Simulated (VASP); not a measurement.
# LiCaBr3 (Pm-3m) in VASP: notebook

Runs on LiCaBr3. Level: PBE. Tasks: single point.

Program: VASP 6.6.1. These are calculated values, not measurements. Logs are shortened: lines on timing, memory, paths and dates and some standing lists are left out, and cuts for length are marked.

**1. The cell of the first run**

The structure is cubic, space group Pm-3m (No. 221). Conventional cell: a = 5.029 Å, b = 5.029 Å, c = 5.029 Å, α = 90.00°, β = 90.00°, γ = 90.00°. Within 4.7 Å of Ca (site symmetry m-3m) lie 12 Br at 3.56 Å and 8 Li at 4.36 Å. Li (site symmetry m-3m) has 6 Br at 2.51 Å within 3.3 Å. Br (site symmetry 4/mmm) has 2 Li at 2.51 Å within 3.3 Å.

**2. Single point, PBE**

The input, INCAR:

```
PREC     = Accurate       # precision mode
ENCUT    = 750            # plane-wave cutoff, eV
EDIFF    = 1E-6           # SCF threshold, eV
ISMEAR   = 0              # smearing method
SIGMA    = 0.02           # smearing width, eV
LREAL    = False          # projectors in reciprocal space
LASPH    = True           # aspherical terms in the spheres
NELM     = 120            # most SCF steps
ALGO     = Normal         # electronic algorithm
ISIF     = 2              # what is computed and relaxed
LWAVE    = False          # write WAVECAR
LCHARG   = False          # write CHGCAR
GGA      = PE             # functional
NBANDS   = 25             # bands
GGA_COMPAT= False
```

The input, KPOINTS:

```
regular mesh
0
Gamma
  5 5 5
```

The input, POSCAR:

```
LiCaBr3
1.0
    5.0291561846      0.0000000000      0.0000000000
    0.0000000000      5.0291561846      0.0000000000
    0.0000000000      0.0000000000      5.0291561846
Ca Li Br
1 1 3
Direct
    0.0000000000      0.0000000000      0.0000000000
    0.5000000000      0.5000000000      0.5000000000
    0.5000000000      0.5000000000      0.0000000000
    0.0000000000      0.5000000000      0.5000000000
    0.5000000000      0.0000000000      0.5000000000
```

Potentials or basis: VASP PAW PBE potentials, release 64 (Ca_sv, Li_sv, Br).

Command:

```
$ cat potpaw_PBE.64/Ca_sv/POTCAR potpaw_PBE.64/Li_sv/POTCAR potpaw_PBE.64/Br/POTCAR > POTCAR
$ mpirun -np 1 vasp_std > vasp.out
```

OUTCAR:

```text
PREC = Accurate
   ENCUT = 750
   EDIFF = 1E-6
   ISMEAR = 0
   LREAL = False
   LASPH = True
   NELM = 120
   ISIF = 2
   GGA = PE

 ion  position               nearest neighbor table
   1  0.000  0.000  0.000-
   2  0.500  0.500  0.500-   3 2.51   4 2.51   5 2.51   3 2.51   5 2.51   4 2.51
   3  0.500  0.500  0.000-   2 2.51   2 2.51
   4  0.000  0.500  0.500-   2 2.51   2 2.51
   5  0.500  0.000  0.500-   2 2.51   2 2.51

  LATTYP: Found a simple cubic cell.
 ALAT       =     5.0291561846

  Lattice vectors:

 A1 = (   5.0291561846,   0.0000000000,   0.0000000000)
 A2 = (   0.0000000000,   5.0291561846,   0.0000000000)
 A3 = (   0.0000000000,   0.0000000000,   5.0291561846)

Analysis of symmetry for initial positions (statically):
=====================================================================
 Subroutine PRICEL returns:
 Original cell was already a primitive cell.

 Routine SETGRP: Setting up the symmetry group for a
 simple cubic supercell.

 Subroutine GETGRP returns: Found 48 space group operations
 (whereof 48 operations were pure point group operations)
 out of a pool of 48 trial point group operations.

The static configuration has the point symmetry O_h .

Analysis of symmetry for dynamics (positions and initial velocities):
=====================================================================
 Subroutine PRICEL returns:
 Original cell was already a primitive cell.

 Routine SETGRP: Setting up the symmetry group for a
 simple cubic supercell.

 Subroutine GETGRP returns: Found 48 space group operations
 (whereof 48 operations were pure point group operations)
 out of a pool of 48 trial point group operations.

The dynamic configuration has the point symmetry O_h .

 Subroutine INISYM returns: Found 48 space group operations
 (whereof 48 operations are pure point group operations),
 and found     1 'primitive' translations

----------------------------------------------------------------------------------------

                                     Primitive cell

  volume of cell :     127.1995

  direct lattice vectors                    reciprocal lattice vectors
     5.029156185  0.000000000  0.000000000     0.198840514  0.000000000  0.000000000
     0.000000000  5.029156185  0.000000000     0.000000000  0.198840514  0.000000000
     0.000000000  0.000000000  5.029156185     0.000000000  0.000000000  0.198840514

  length of vectors
     5.029156185  5.029156185  5.029156185     0.198840514  0.198840514  0.198840514

  position of ions in fractional coordinates (direct lattice)
     0.000000000  0.000000000  0.000000000
     0.500000000  0.500000000  0.500000000
     0.500000000  0.500000000  0.000000000
     0.000000000  0.500000000  0.500000000
     0.500000000  0.000000000  0.500000000

  ion indices of the primitive-cell ions
   primitive index   ion index
                 1           1
                 2           2
                 3           3
                 4           4
                 5           5

----------------------------------------------------------------------------------------

 KPOINTS: regular mesh

Automatic generation of k-mesh.
 Grid dimensions read from file:
 generate k-points for:    5    5    5

 Generating k-lattice:

  Cartesian coordinates                     Fractional coordinates (reciprocal lattice)
     0.039768103  0.000000000  0.000000000     0.200000000  0.000000000  0.000000000
     0.000000000  0.039768103  0.000000000     0.000000000  0.200000000  0.000000000
     0.000000000  0.000000000  0.039768103     0.000000000  0.000000000  0.200000000

  Length of vectors
     0.039768103  0.039768103  0.039768103

  Shift w.r.t. Gamma in fractional coordinates (k-lattice)
     0.000000000  0.000000000  0.000000000

 Subroutine IBZKPT returns following result:
 ===========================================

 Found     10 irreducible k-points:

 Following reciprocal coordinates:
            Coordinates               Weight
  0.000000  0.000000  0.000000      1.000000
  0.200000  0.000000  0.000000      6.000000
  0.400000  0.000000  0.000000      6.000000
  0.200000  0.200000  0.000000     12.000000
  0.400000  0.200000  0.000000     24.000000
  0.400000  0.400000  0.000000     12.000000
  0.200000  0.200000  0.200000      8.000000
  0.400000  0.200000  0.200000     24.000000
  0.400000  0.400000  0.200000     24.000000
  0.400000  0.400000  0.400000      8.000000
   k-points           NKPTS =     10   k-points in BZ     NKDIM =     10   number of bands    NBANDS=     25
   number of dos      NEDOS =    301   number of ions     NIONS =      5
   total plane-waves  NPLWV = 110592
   dimension x,y,z NGX =    48 NGY =   48 NGZ =   48
   dimension x,y,z NGXF=    96 NGYF=   96 NGZF=   96
   ions per type =               1   1   3
   NGX,Y,Z   is equivalent  to a cutoff of  15.87, 15.87, 15.87 a.u.
   NGXF,Y,Z  is equivalent  to a cutoff of  31.73, 31.73, 31.73 a.u.
 SYSTEM =  unknown system
   PREC   = accura    normal or accurate (medium, high low for compatibility)
   ISTART =      0    job   : 0-new  1-cont  2-samecut
   ICHARG =      2    charge: 1-file 2-atom 10-const
   ISPIN  =      1    spin polarized calculation?
   LNONCOLLINEAR =      F non collinear calculations
   LSORBIT =      F    spin-orbit coupling
   LASPH  =      T    aspherical Exc in radial PAW
   ENCUT  =  750.0 eV  55.12 Ry    7.42 a.u.  11.23 11.23 11.23*2*pi/ulx,y,z
   NELM   =    120;   NELMIN=  2; NELMDL= -5     # of ELM steps
   EDIFF  = 0.1E-05   stopping-criterion for ELM
   LREAL  =      F    real-space projection
   EDIFFG = 0.1E-04   stopping-criterion for IOM
   NSW    =      0    number of steps for IOM
   IBRION =     -1    ionic relax: 0-MD 1-quasi-New 2-CG
   NFREE  =      0    steps in history (QN), initial steepest desc. (CG)
   ISIF   =      2    stress and relaxation
   ISYM   =      2    0-nonsym 1-usesym 2-fastsym
   POTIM  = 0.5000    time-step for ionic-motion
   TEBEG  =    0.0;   TEEND  =   0.0 temperature during run
   PSTRESS=    0.0 pullay stress
   NELECT =      34.0000    total number of electrons
   NUPDOWN=      -1.0000    fix difference up-down
   EMIN   =  10.00;   EMAX   =-10.00  energy-range for DOS
   EFERMI =   0.00;   METHOD = LEGACY
   ISMEAR =     0;   SIGMA  =   0.02  broadening in eV -4-tet -1-fermi 0-gaus
   EFERMI_NEDOS =   21; number of points for ismear=-14 and -15
   IALGO  =     38    algorithm
   IMIX   =      4    mixing-type and parameters
     AMIX     =   0.40;   BMIX     =  1.00
     AMIX_MAG =   1.60;   BMIX_MAG =  1.00
  volume/ion in A,a.u.               =      25.44       171.68
  Fermi-wavevector in a.u.,A,eV,Ry     =   1.054563  1.992836 15.131092  1.112104
  Thomas-Fermi vector in A             =   2.189728
   LORBIT       =      0    0 simple, 1 ext, 2 COOP (PROOUT), +10 PAW based schemes
   GGA     = PE    functional components
   LHFCALC =     F    Hartree Fock is set to
   AEXX    =    0.0000 exact exchange contribution
   IVDW    =     0    specifies the selected vdW correction
   LEPSILON=     F    determine dielectric tensor
   LRPA    =     F    only Hartree local field effects (RPA)
 non-spin polarized calculation
 Gauss-broadening in eV      SIGMA  =   0.02
  energy-cutoff  :      750.00
  volume of cell :      127.20
 maximum number of plane-waves:      6031
 NGX is ok and might be reduce to    48

 number of electron      34.0000001 magnetization

 Free energy of the ion-electron system (eV)
  ---------------------------------------------------
  ext. energy  EPLUGINS =         0.00000000
  ---------------------------------------------------
  free energy    TOTEN  =       -16.28675894 eV

  energy without entropy =      -16.28675894  energy(sigma->0) =      -16.28675894

 E-fermi :   1.5884     XC(G=0):  -8.6387

 val. band max:        1.3673429336   @ k =   0.4000   0.4000   0.4000
 cond. band min:       3.7145898083   @ k =   0.0000   0.0000   0.0000
 fundamental gap:      2.3472468748
 Fermi energy:         1.5883855527

 k-point     1 :       0.0000    0.0000    0.0000
  band No.  band energies     occupation
      1     -42.5294      2.00000
      2     -40.3824      2.00000
      3     -21.2949      2.00000
      4     -21.2949      2.00000
      5     -21.2949      2.00000
      6     -12.6010      2.00000
[... 17 lines left out ...]
     24       8.2408      0.00000
     25       9.8722      0.00000

 k-point     2 :       0.2000    0.0000    0.0000
  band No.  band energies     occupation
      1     -42.5294      2.00000
      2     -40.3823      2.00000
      3     -21.2964      2.00000
      4     -21.2947      2.00000
      5     -21.2947      2.00000
      6     -12.5219      2.00000
[... 17 lines left out ...]
     24       8.6053      0.00000
     25       8.9291      0.00000

 k-point     3 :       0.4000    0.0000    0.0000
  band No.  band energies     occupation
      1     -42.5294      2.00000
      2     -40.3823      2.00000
      3     -21.2988      2.00000
      4     -21.2945      2.00000
      5     -21.2945      2.00000
      6     -12.3266      2.00000
[... 17 lines left out ...]
     24       7.2478      0.00000
     25       9.1667      0.00000

 k-point     4 :       0.2000    0.2000    0.0000
  band No.  band energies     occupation
      1     -42.5294      2.00000
      2     -40.3823      2.00000
      3     -21.2963      2.00000
      4     -21.2961      2.00000
      5     -21.2946      2.00000
      6     -12.4484      2.00000
[... 17 lines left out ...]
     24       8.5737      0.00000
     25       8.9373      0.00000

 k-point     5 :       0.4000    0.2000    0.0000
  band No.  band energies     occupation
      1     -42.5294      2.00000
      2     -40.3823      2.00000
      3     -21.2985      2.00000
      4     -21.2959      2.00000
      5     -21.2944      2.00000
      6     -12.2650      2.00000
[... 17 lines left out ...]
     24       7.4378      0.00000
     25       8.7112      0.00000

 k-point     6 :       0.4000    0.4000    0.0000
  band No.  band energies     occupation
      1     -42.5294      2.00000
      2     -40.3822      2.00000
      3     -21.2981      2.00000
      4     -21.2981      2.00000
      5     -21.2942      2.00000
      6     -12.1048      2.00000
[... 17 lines left out ...]
     24       7.9688      0.00000
     25       8.1889      0.00000

 k-point     7 :       0.2000    0.2000    0.2000
  band No.  band energies     occupation
      1     -42.5294      2.00000
      2     -40.3823      2.00000
      3     -21.2962      2.00000
      4     -21.2959      2.00000
      5     -21.2959      2.00000
      6     -12.3810      2.00000
[... 17 lines left out ...]
     24       7.7610      0.00000
     25       8.7741      0.00000

 k-point     8 :       0.4000    0.2000    0.2000
  band No.  band energies     occupation
      1     -42.5294      2.00000
      2     -40.3822      2.00000
      3     -21.2983      2.00000
      4     -21.2958      2.00000
      5     -21.2956      2.00000
      6     -12.2119      2.00000
[... 17 lines left out ...]
     24       7.3664      0.00000
     25       8.4642      0.00000

 k-point     9 :       0.4000    0.4000    0.2000
  band No.  band energies     occupation
      1     -42.5294      2.00000
      2     -40.3822      2.00000
      3     -21.2979      2.00000
      4     -21.2978      2.00000
      5     -21.2954      2.00000
      6     -12.0747      2.00000
[... 17 lines left out ...]
     24       8.1465      0.00000
     25       8.9423      0.00000

 k-point    10 :       0.4000    0.4000    0.4000
  band No.  band energies     occupation
      1     -42.5294      2.00000
      2     -40.3821      2.00000
      3     -21.2975      2.00000
      4     -21.2974      2.00000
      5     -21.2974      2.00000
      6     -11.9974      2.00000
[... 17 lines left out ...]
     24       8.5192      0.00000
     25       9.0877      0.00000

------------------------ aborting loop because EDIFF is reached ----------------------------------------

  FORCE on cell =-STRESS in cart. coord.  units (eV):
  Direction    XX          YY          ZZ          XY          YZ          ZX
  --------------------------------------------------------------------------------------
  -------------------------------------------------------------------------------------
  Total        0.4867526      0.4867526      0.4867526      0.0000000      0.0000000     -0.0000000
  in kB        6.1310302      6.1310302      6.1310302      0.0000000      0.0000000     -0.0000000
  external PRESSURE =       6.1310302 kB  Pullay stress =       0.0000000 kB

 VOLUME and BASIS-vectors are now :
 -----------------------------------------------------------------------------
  energy-cutoff  :      750.00
  volume of cell :      127.20
      direct lattice vectors                 reciprocal lattice vectors
     5.029156185  0.000000000  0.000000000     0.198840514  0.000000000  0.000000000
     0.000000000  5.029156185  0.000000000     0.000000000  0.198840514  0.000000000
     0.000000000  0.000000000  5.029156185     0.000000000  0.000000000  0.198840514

 POSITION                                       TOTAL-FORCE (eV/Angst)
 -----------------------------------------------------------------------------------
      0.00000      0.00000      0.00000         0.000000      0.000000      0.000000
      2.51458      2.51458      2.51458         0.000000      0.000000      0.000000
      2.51458      2.51458      0.00000         0.000000      0.000000      0.000000
      0.00000      2.51458      2.51458         0.000000      0.000000      0.000000
      2.51458      0.00000      2.51458         0.000000      0.000000      0.000000
 -----------------------------------------------------------------------------------
    total drift:                                0.000000     -0.000000     -0.000000

  FREE ENERGIE OF THE ION-ELECTRON SYSTEM (eV)
  ---------------------------------------------------
  free  energy   TOTEN  =       -16.2867589407 eV

  energy  without entropy=      -16.2867589407  energy(sigma->0) =      -16.28675894
```

Run time: 65 s. Hardware: 1 thread of Intel Xeon (Emerald Rapids), shared host; peak memory 0.34 GiB.

What came out:

```yaml
Free_energy: -16.2868 eV
Pressure: 0.6 GPa
Band_gap_on_the_k_mesh: 2.35 eV (least direct gap 2.53 eV)
```

Caveat: an odd mesh through Γ misses points on the zone boundary, where band edges can lie.

**3. Single point, PBE**

This run uses another cell than the first one, of 25.96 Å³/atom.

The input, INCAR:

```
PREC = Accurate
ENCUT = 750
EDIFF = 1E-6
ISMEAR = 0
SIGMA = 0.02
LREAL = False
LASPH = True
NELM = 120
ALGO = Normal
ISIF = 2
LWAVE = False
LCHARG = False
GGA = PE
NBANDS = 25
GGA_COMPAT = False
```

KPOINTS is that of step 2.

Edit POSCAR of step 2 so:

```diff
@@ -2,5 +2,5 @@
 1.0
-    5.0291561846      0.0000000000      0.0000000000
-    0.0000000000      5.0291561846      0.0000000000
-    0.0000000000      0.0000000000      5.0291561846
+    5.0631380004      0.0000000000      0.0000000000
+    0.0000000000      5.0631380004      0.0000000000
+    0.0000000000      0.0000000000      5.0631380004
 Ca Li Br
```

Potentials or basis: VASP PAW PBE potentials, release 64 (Ca_sv, Li_sv, Br).

Command:

```
$ cat potpaw_PBE.64/Ca_sv/POTCAR potpaw_PBE.64/Li_sv/POTCAR potpaw_PBE.64/Br/POTCAR > POTCAR
$ mpirun -np 1 vasp_std > vasp.out
```

It took 44 s on 1 thread of Intel Xeon 8481C, shared host; peak memory 0.34 GiB.

The run converged. Its results:

```yaml
Free_energy: -16.2919 eV
Pressure: 0.0 GPa
Band_gap_on_the_k_mesh: 2.31 eV (least direct gap 2.49 eV)
```

Levels at points of the mesh, in eV from the valence-band top:
| k point | band 13 | band 14 | band 15 | band 16 | band 17 | band 18 | band 19 | band 20 | band 21 | band 22 |
| --- | --- | --- | --- | --- | --- | --- | --- | --- | --- | --- |
| (0.00, 0.00, 0.00) | -0.91 | -0.91 | -0.17 | -0.17 | -0.17 | 2.31 | 3.02 | 3.02 | 3.45 | 3.45 |

Caveat: an odd mesh through Γ misses points on the zone boundary, where band edges can lie.
